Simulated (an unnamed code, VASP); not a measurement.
**KCl: VASP beside the unnamed code**

The input INCAR:

```
PREC = Accurate
ENCUT = 520
EDIFF = 1E-7
ISMEAR = 0
SIGMA = 0.01
LREAL = False
LASPH = True
NELM = 60
ALGO = Normal
ISIF = 2
LWAVE = False
LCHARG = False
NBANDS = 15
```

The input KPOINTS:

```
regular mesh
0
Gamma
  6 6 6
```

File POSCAR:

```
KCl
1.0
    0.0000000000      3.0393342611      3.0393342611
    3.0393342611      0.0000000000      3.0393342611
    3.0393342611      3.0393342611      0.0000000000
K Cl
1 1
Direct
    0.0000000000      0.0000000000      0.0000000000
    0.5000000000      0.5000000000      0.5000000000
```

Input for the unnamed code:

```yaml
crystal:
  lattice:
    - [0.0, 3.03933426106, 3.03933426106]
    - [3.03933426106, 0.0, 3.03933426106]
    - [3.03933426106, 3.03933426106, 0.0]
  atoms:
    - { symbol: K, position: [0.0, 0.0, 0.0] }
    - { symbol: Cl, position: [0.5, 0.5, 0.5] }
kpoints:
  mp_grid: { grid: [6, 6, 6] }
scf:
  occupations: { method: fixed }
hamiltonian:
  xc: lda
  pseudopotentials: { kind: paw }
output:
  forces: true
  stress: true
  eigenvalues: true
  eigenstates:
    nscf_kmesh: { grid: [12, 12, 12] }
    de_dk: true
    e_range: [-9, 15.10735640965]
  optics:
    e_range: [0, 20]
    de: 0.2
    sigma: 0.15
    bands: { spectra_wanted_up_to: 20 }
    nscf_kmesh: { grid: [12, 12, 12] }
checkpoint:
  write: ck
  write_wavefunctions: false
```

Alike in both runs: task single point; functional LDA; k mesh 6 × 6 × 6; no spin polarisation.

|  | VASP | unnamed code |
| --- | --- | --- |
| version | VASP 6.6.1 | unnamed code |
| potentials or method | VASP PAW LDA potentials, release 64 (K_sv, Cl) | PAW with the unnamed code's default frozen-core files, scalar-relativistic |
| plane-wave cutoff (eV) | 520 | 420 |
| occupations | gaussian, width 0.01 eV | fixed |
| valence electrons in the cell | 16 | 16 |

VASP gave:

| Quantity | Value |
| --- | --- |
| gap on the k mesh at the Fermi level (eV) | 5.11 |
| pressure (GPa) | 0.1 |

Problem. What did the unnamed code give for the same quantities?

Solution. gap on the k mesh at the Fermi level (eV): 5.11; pressure (GPa): 0.0.

LDA's correlation is that of Perdew and Zunger in VASP and of Perdew and Wang (1992) in the unnamed code.

Cost of the runs:

- unnamed code: 14 s of wall time on 1 thread of an Intel Xeon Platinum 8488C (Sapphire Rapids), started by `dft run input.yaml --threads 1 --pin off --max-ram 3072MiB --backend cpu --events-out ev --progress --plain --runs-dir out`.

Each time is that of a single run on a host shared with other jobs, which can slow it. A run may also have computed things that aren't shown. The unnamed code was a development build. These times show the scale of the cost.
